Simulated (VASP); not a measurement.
# MgCdTe2 (P1) in VASP: further runs

The runs below take MgCdTe2 through single point, with RPBE, PBEsol.

Everything below comes from runs of VASP 6.6.1. Logs are shortened: lines on timing, memory, paths and dates and some standing lists are left out, and cuts for length are marked.

### 1 The cell of the first run

The typed cell holds 4 atoms: a = 4.553 Å, b = 4.553 Å, c = 6.483 Å, α = 90.00°, β = 90.00°, γ = 90.00°.

### 2 Single point, RPBE

Input file INCAR:

```
PREC     = Accurate       # precision mode
ENCUT    = 520            # plane-wave cutoff, eV
EDIFF    = 1E-6           # SCF threshold, eV
ISMEAR   = -1             # smearing method
SIGMA    = 0.05           # smearing width, eV
LREAL    = False          # projectors in reciprocal space
LASPH    = True           # aspherical terms in the spheres
NELM     = 120            # most SCF steps
ALGO     = Normal         # electronic algorithm
ISIF     = 2              # what is computed and relaxed
LWAVE    = False          # write WAVECAR
LCHARG   = False          # write CHGCAR
GGA      = RP             # functional
NBANDS   = 21             # bands
GGA_COMPAT= False
```

Input file KPOINTS:

```
regular mesh
0
Gamma
  4 4 2
```

Input file POSCAR:

```
MgCdTe2
1.0
    3.2194050000      3.2194050000      0.0000000000
   -3.2194050000      3.2194050000      0.0000000000
    0.0000000000      0.0000000000      6.4829680000
Cd Te Mg
1 2 1
Direct
    0.9970150000      0.9977610000      0.9984700000
    0.5024930000      0.9984250000      0.2537740000
    0.9939190000      0.4964720000      0.7527470000
    0.4976470000      0.4977630000      0.5003970000
```

Potentials or basis: VASP PAW PBE potentials, release 64 (Cd, Te, Mg).

Started as:

```
> cat potpaw_PBE.64/Cd/POTCAR potpaw_PBE.64/Te/POTCAR potpaw_PBE.64/Mg/POTCAR > POTCAR
> mpirun -np 1 vasp_std > vasp.out
```

OUTCAR:

```text
PREC = Accurate
   ENCUT = 520
   EDIFF = 1E-6
   ISMEAR = -1
   LREAL = False
   LASPH = True
   NELM = 120
   ISIF = 2
   GGA = RP

 ion  position               nearest neighbor table
   1  0.997  0.998  0.998-   3 2.77   3 2.78   2 2.79   2 2.83
   2  0.502  0.998  0.254-   4 2.78   4 2.78   1 2.79   1 2.83
   3  0.994  0.496  0.753-   1 2.77   1 2.78   4 2.79   4 2.82
   4  0.498  0.498  0.500-   2 2.78   2 2.78   3 2.79   3 2.82

  LATTYP: Found a simple tetragonal cell.
 ALAT       =     4.5529262138
 C/A-ratio  =     1.4239123798

  Lattice vectors:

 A1 = (   3.2194050000,   3.2194050000,   0.0000000000)
 A2 = (  -3.2194050000,   3.2194050000,   0.0000000000)
 A3 = (   0.0000000000,   0.0000000000,   6.4829680000)

Analysis of symmetry for initial positions (statically):
=====================================================================
 Subroutine PRICEL returns:
 Original cell was already a primitive cell.

 Routine SETGRP: Setting up the symmetry group for a
 simple tetragonal supercell.

 Subroutine GETGRP returns: Found  1 space group operations
 (whereof  1 operations were pure point group operations)
 out of a pool of 16 trial point group operations.

The static configuration has the point symmetry C_1 .

Analysis of symmetry for dynamics (positions and initial velocities):
=====================================================================
 Subroutine PRICEL returns:
 Original cell was already a primitive cell.

 Routine SETGRP: Setting up the symmetry group for a
 simple tetragonal supercell.

 Subroutine GETGRP returns: Found  1 space group operations
 (whereof  1 operations were pure point group operations)
 out of a pool of 16 trial point group operations.

The dynamic configuration has the point symmetry C_1 .

 Subroutine INISYM returns: Found  1 space group operations
 (whereof  1 operations are pure point group operations),
 and found     1 'primitive' translations

----------------------------------------------------------------------------------------

                                     Primitive cell

  volume of cell :     134.3863

  direct lattice vectors                    reciprocal lattice vectors
     3.219405000  3.219405000  0.000000000     0.155308201  0.155308201  0.000000000
[... 75 lines left out ...]
 SYSTEM =  unknown system
   PREC   = accura    normal or accurate (medium, high low for compatibility)
   ISTART =      0    job   : 0-new  1-cont  2-samecut
   ICHARG =      2    charge: 1-file 2-atom 10-const
   ISPIN  =      1    spin polarized calculation?
   LNONCOLLINEAR =      F non collinear calculations
   LSORBIT =      F    spin-orbit coupling
   LASPH  =      T    aspherical Exc in radial PAW
   ENCUT  =  520.0 eV  38.22 Ry    6.18 a.u.   8.47  8.47 12.05*2*pi/ulx,y,z
   NELM   =    120;   NELMIN=  2; NELMDL= -5     # of ELM steps
   EDIFF  = 0.1E-05   stopping-criterion for ELM
   LREAL  =      F    real-space projection
[... 7 lines left out ...]
   TEBEG  =    0.0;   TEEND  =   0.0 temperature during run
   PSTRESS=    0.0 pullay stress
   NELECT =      26.0000    total number of electrons
   NUPDOWN=      -1.0000    fix difference up-down
   EMIN   =  10.00;   EMAX   =-10.00  energy-range for DOS
   EFERMI =   0.00;   METHOD = LEGACY
   ISMEAR =    -1;   SIGMA  =   0.05  broadening in eV -4-tet -1-fermi 0-gaus
   EFERMI_NEDOS =   21; number of points for ismear=-14 and -15
   IALGO  =     38    algorithm
   IMIX   =      4    mixing-type and parameters
     AMIX     =   0.40;   BMIX     =  1.00
     AMIX_MAG =   1.60;   BMIX_MAG =  1.00
  volume/ion in A,a.u.               =      33.60       226.72
  Fermi-wavevector in a.u.,A,eV,Ry     =   0.946849  1.789286 12.197947  0.896524
  Thomas-Fermi vector in A             =   2.074887
   LORBIT       =      0    0 simple, 1 ext, 2 COOP (PROOUT), +10 PAW based schemes
   GGA     = RP    functional components
   LHFCALC =     F    Hartree Fock is set to
   AEXX    =    0.0000 exact exchange contribution
   IVDW    =     0    specifies the selected vdW correction
   LEPSILON=     F    determine dielectric tensor
   LRPA    =     F    only Hartree local field effects (RPA)
 non-spin polarized calculation
  energy-cutoff  :      520.00
  volume of cell :      134.39
 maximum number of plane-waves:      3648
 NGX is ok and might be reduce to    36
   NGX = 17   NGY = 17   NGZ = 25

 number of electron      25.9999997 magnetization

 Free energy of the ion-electron system (eV)
  ---------------------------------------------------
  ext. energy  EPLUGINS =         0.00000000
  ---------------------------------------------------
  free energy    TOTEN  =        -9.95496718 eV

  energy without entropy =       -9.95496717  energy(sigma->0) =       -9.95496718

 E-fermi :   3.1823     XC(G=0):  -8.0427

 val. band max:        2.3332113568   @ k =   0.0000   0.0000   0.0000
 cond. band min:       4.0023147458   @ k =   0.0000   0.0000   0.0000
 fundamental gap:      1.6691033890
 Fermi energy:         3.1823299435

 k-point     1 :       0.0000    0.0000    0.0000
  band No.  band energies     occupation
      1      -8.3841      2.00000
      2      -7.7683      2.00000
      3      -5.6744      2.00000
      4      -5.6457      2.00000
      5      -5.5310      2.00000
      6      -5.4586      2.00000
[... 469 lines left out ...]
     20       8.4828      0.00000
     21       8.9498      0.00000

------------------------ aborting loop because EDIFF is reached ----------------------------------------

  FORCE on cell =-STRESS in cart. coord.  units (eV):
  Direction    XX          YY          ZZ          XY          YZ          ZX
  --------------------------------------------------------------------------------------
  -------------------------------------------------------------------------------------
  Total        3.1106811      3.1085482      2.8256325     -0.3368595     -0.0864468     -0.0414067
  in kB       37.0860831     37.0606549     33.6876840     -4.0160974     -1.0306344     -0.4936582
  external PRESSURE =      35.9448073 kB  Pullay stress =       0.0000000 kB

 VOLUME and BASIS-vectors are now :
 -----------------------------------------------------------------------------
  energy-cutoff  :      520.00
  volume of cell :      134.39
      direct lattice vectors                 reciprocal lattice vectors
     3.219405000  3.219405000  0.000000000     0.155308201  0.155308201  0.000000000
    -3.219405000  3.219405000  0.000000000    -0.155308201  0.155308201  0.000000000
     0.000000000  0.000000000  6.482968000     0.000000000  0.000000000  0.154250337

 POSITION                                       TOTAL-FORCE (eV/Angst)
 -----------------------------------------------------------------------------------
     -0.00240      6.42199      6.47305         0.108390      0.060771      0.169347
     -1.59661      4.83206      1.64521        -0.092066     -0.120314      0.277240
      1.60148      4.79817      4.88003         0.038755      0.097069     -0.510209
     -0.00037      3.20463      3.24406        -0.055079     -0.037526      0.063622
 -----------------------------------------------------------------------------------
    total drift:                               -0.000107     -0.000282     -0.000595

  FREE ENERGIE OF THE ION-ELECTRON SYSTEM (eV)
  ---------------------------------------------------
  free  energy   TOTEN  =        -9.9549671819 eV

  energy  without entropy=       -9.9549671734  energy(sigma->0) =       -9.95496718
```

OSZICAR:

```text
N       E                     dE             d eps       ncg     rms          rms(c)
DAV:   1     0.133666908745E+03    0.13367E+03   -0.10703E+04   840   0.102E+03
DAV:   2    -0.255938678524E+01   -0.13623E+03   -0.13086E+03   977   0.221E+02
DAV:   3    -0.102485587297E+02   -0.76892E+01   -0.76603E+01   991   0.518E+01
DAV:   4    -0.103628642281E+02   -0.11431E+00   -0.11429E+00  1139   0.601E+00
DAV:   5    -0.103638456532E+02   -0.98143E-03   -0.98141E-03   982   0.556E-01    0.640E+00
DAV:   6    -0.996756227887E+01    0.39628E+00   -0.70134E-01   920   0.754E+00    0.508E+00
DAV:   7    -0.994122753285E+01    0.26335E-01   -0.38008E-01   960   0.313E+00    0.203E+00
DAV:   8    -0.995118542069E+01   -0.99579E-02   -0.31641E-02   905   0.171E+00    0.804E-01
DAV:   9    -0.995407680303E+01   -0.28914E-02   -0.54784E-03   940   0.610E-01    0.176E-01
DAV:  10    -0.995470664402E+01   -0.62984E-03   -0.17307E-03   900   0.384E-01    0.898E-02
DAV:  11    -0.995483406966E+01   -0.12743E-03   -0.21912E-04   965   0.105E-01    0.216E-02
DAV:  12    -0.995495080536E+01   -0.11674E-03   -0.18902E-04   890   0.645E-02    0.133E-02
DAV:  13    -0.995496478314E+01   -0.13978E-04   -0.32362E-05   955   0.336E-02    0.502E-03
DAV:  14    -0.995496677146E+01   -0.19883E-05   -0.58025E-06   917   0.117E-02    0.171E-03
DAV:  15    -0.995496718190E+01   -0.41043E-06   -0.53828E-07   794   0.403E-03
   1 F= -.99549672E+01 E0= -.99549672E+01  d E =-.852908E-08
```

stdout:

```text
POSCAR found type information on POSCAR CdTeMg
 POSCAR found :  3 types and       4 ions
 scaLAPACK will be used
 -----------------------------------------------------------------------------
|                                                                             |
|                                                                             |
|     You enforced a specific xc type in the INCAR file but a different       |
|     I HOPE YOU KNOW WHAT YOU ARE DOING!                                     |
|                                                                             |
 -----------------------------------------------------------------------------

 LDA part: xc-table for (Slater+PW92), standard interpolation
 POSCAR, INCAR and KPOINTS ok, starting setup
 FFT: planning ... GRIDC
 FFT: planning ... GRID_SOFT
 FFT: planning ... GRID
 WAVECAR not read
 entering main loop
```

It took 80 s on 1 thread of Intel Xeon (Emerald Rapids), shared host; peak memory 0.26 GiB.

Results:

| Item | Value |
| --- | --- |
| Free energy | -9.9550 eV |
| Pressure | 3.6 GPa |
| Largest force | 0.521 eV/Å |
| Band gap on the k mesh | 1.67 eV |

Forces on the atoms (eV/Å):
```
Cd   0.108  0.061  0.169
Te  -0.092 -0.120  0.277
Te   0.039  0.097 -0.510
Mg  -0.055 -0.038  0.064
```

Caveat: the k points lie up to 0.48 Å⁻¹ apart; the PAW data sets were made with another functional, which shifts forces and pressure a little; spin-orbit coupling is left out, which moves the levels of the heavy elements. A k mesh can miss the band edges.

### 3 Single point, PBEsol

Input file INCAR:

```
PREC = Accurate ; ENCUT = 520
EDIFF = 1E-6 ; ISMEAR = -1
SIGMA = 0.05 ; LREAL = F
LASPH = T ; NELM = 120
ALGO = Normal ; ISIF = 2
LWAVE = F ; LCHARG = T
GGA = PS ; LELF = T
LVHAR = T ; NBANDS = 21
GGA_COMPAT = F
```

Input file KPOINTS:

```
regular mesh
0
Gamma
  2 2 2
```

POSCAR is that of step 2.

Potentials or basis: VASP PAW PBE potentials, release 64 (Cd, Te, Mg).

Started as:

```
> cat potpaw_PBE.64/Cd/POTCAR potpaw_PBE.64/Te/POTCAR potpaw_PBE.64/Mg/POTCAR > POTCAR
> mpirun -np 1 vasp_std > vasp.out
```

OUTCAR:

```text
PREC = Accurate
   ENCUT = 520
   EDIFF = 1E-6
   ISMEAR = -1
   LREAL = F
   LASPH = T
   NELM = 120
   ISIF = 2
   GGA = PS

 ion  position               nearest neighbor table
   1  0.997  0.998  0.998-   3 2.77   3 2.78   2 2.79   2 2.83
   2  0.502  0.998  0.254-   4 2.78   4 2.78   1 2.79   1 2.83
   3  0.994  0.496  0.753-   1 2.77   1 2.78   4 2.79   4 2.82
   4  0.498  0.498  0.500-   2 2.78   2 2.78   3 2.79   3 2.82

  LATTYP: Found a simple tetragonal cell.
[... 371 lines left out ...]
  FORCE on cell =-STRESS in cart. coord.  units (eV):
  Direction    XX          YY          ZZ          XY          YZ          ZX
  --------------------------------------------------------------------------------------
  -------------------------------------------------------------------------------------
  Total        2.1345413      2.1331122     -0.2775038     -0.2859140     -0.0728410     -0.0338359
  in kB       25.4483747     25.4313366     -3.3084486     -3.4087166     -0.8684228     -0.4033979
  external PRESSURE =      15.8570875 kB  Pullay stress =       0.0000000 kB

 VOLUME and BASIS-vectors are now :
 -----------------------------------------------------------------------------
  energy-cutoff  :      520.00
  volume of cell :      134.39
      direct lattice vectors                 reciprocal lattice vectors
     3.219405000  3.219405000  0.000000000     0.155308201  0.155308201  0.000000000
    -3.219405000  3.219405000  0.000000000    -0.155308201  0.155308201  0.000000000
     0.000000000  0.000000000  6.482968000     0.000000000  0.000000000  0.154250337

 POSITION                                       TOTAL-FORCE (eV/Angst)
 -----------------------------------------------------------------------------------
     -0.00240      6.42199      6.47305         0.093126      0.051288      0.163467
     -1.59661      4.83206      1.64521        -0.077396     -0.100829      0.200090
      1.60148      4.79817      4.88003         0.031435      0.081906     -0.420104
     -0.00037      3.20463      3.24406        -0.047164     -0.032364      0.056547
 -----------------------------------------------------------------------------------
    total drift:                               -0.000120     -0.000298     -0.000586

  FREE ENERGIE OF THE ION-ELECTRON SYSTEM (eV)
  ---------------------------------------------------
  free  energy   TOTEN  =       -11.5437831723 eV

  energy  without entropy=      -11.5437825878  energy(sigma->0) =      -11.54378288
```

stdout:

```text
POSCAR found type information on POSCAR CdTeMg
 POSCAR found :  3 types and       4 ions
 scaLAPACK will be used
 -----------------------------------------------------------------------------
|                                                                             |
|                                                                             |
|     You enforced a specific xc type in the INCAR file but a different       |
|     I HOPE YOU KNOW WHAT YOU ARE DOING!                                     |
|                                                                             |
 -----------------------------------------------------------------------------

 LDA part: xc-table for (Slater+PW92), standard interpolation
 POSCAR, INCAR and KPOINTS ok, starting setup
 FFT: planning ... GRIDC
 FFT: planning ... GRID_SOFT
 FFT: planning ... GRID
 WAVECAR not read
 entering main loop
```

Wall time 20 s (1 thread of Intel Xeon 8481C, shared host); peak memory 0.25 GiB.

What came out:

```yaml
Free_energy: -11.5438 eV
Pressure: 1.6 GPa
Largest_force: 0.429 eV/Å
Band_gap_on_the_k_mesh: 1.36 eV
```

Forces in eV/Å, atoms in the order of the input:
```
Cd   0.093  0.051  0.163
Te  -0.077 -0.101  0.200
Te   0.031  0.082 -0.420
Mg  -0.047 -0.032  0.057
```

Caveat: the k points lie up to 0.69 Å⁻¹ apart; the PAW data sets were made with another functional, which shifts forces and pressure a little; spin-orbit coupling is left out, which moves the levels of the heavy elements.

(Part 1 of 2 ends here.)
